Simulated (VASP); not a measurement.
CoO: single point with PBE+U

The system is CoO.

```
Co O
1.0
    -1.46666    1.46666    2.04949
     1.46666   -1.46666    2.04949
     1.46666    1.46666   -2.04949
Co O
1 1
Cartesian
  0.0000 0.0000 0.0000
  0.0000 0.0000 2.0495
```

```
Program             : VASP 6.6.1
Task                : single point
Functional          : PBE
Potentials or basis : VASP PAW PBE potentials, release 64 (Co, O)
Cutoff              : 520 eV
k mesh              : 12 × 12 × 12
Occupations         : gaussian, width 0.02 eV
Spin                : no spin polarisation
Hubbard terms       : Co d U = 3.32 eV
```

* Pressure: -5.5 GPa
* Band gap on the k mesh: zero (an odd number of electrons rules out a gap without spin polarisation)

Stress tensor (GPa, compression positive):
```
-5.90  0.00  0.00
 0.00 -5.90  0.00
 0.00  0.00 -4.84
```

Levels at points of the mesh, in eV from the Fermi level:
```
           k point  band 4  band 5  band 6  band 7  band 8  band 9  band 10  band 11  band 12  band 13
(0.00, 0.00, 0.00)   -3.75   -3.26   -3.26   -3.15   -1.11   -1.07     1.72    17.24    18.24    18.24
(0.50, 0.00, 0.00)   -6.09   -2.13   -2.12   -1.68    1.75    1.87     5.45    10.32    14.26    14.55
(0.50, 0.50, 0.00)   -4.98   -4.36   -1.93   -1.90   -0.59    0.01     7.03    10.37    11.85    17.03
(0.50, 0.50, 0.50)   -5.06   -4.31   -1.94   -1.94   -0.59    0.05     7.02    10.52    11.71    16.99
```

Eigenvalues of the final occupation matrices:
```
    site  spin  trace               eigenvalues
site 1 d     1   3.72  0.41 0.43 0.96 0.96 0.96
site 1 d     2   3.72  0.41 0.43 0.96 0.96 0.96
```

Run time: 18 s on 1 thread of Intel(R) Xeon(R) 6975P-C (Granite Rapids), on a shared host, peak memory 0.17 GiB.

Caveat: the cell stands under tension; an odd number of electrons without spin polarisation forces a metal; a magnetic or distorted state may lie lower; the run has no spin polarisation; U without spin polarisation on a metal has little footing. Spin polarisation is off, so any magnetic state and its effect on volume and gap are missing.
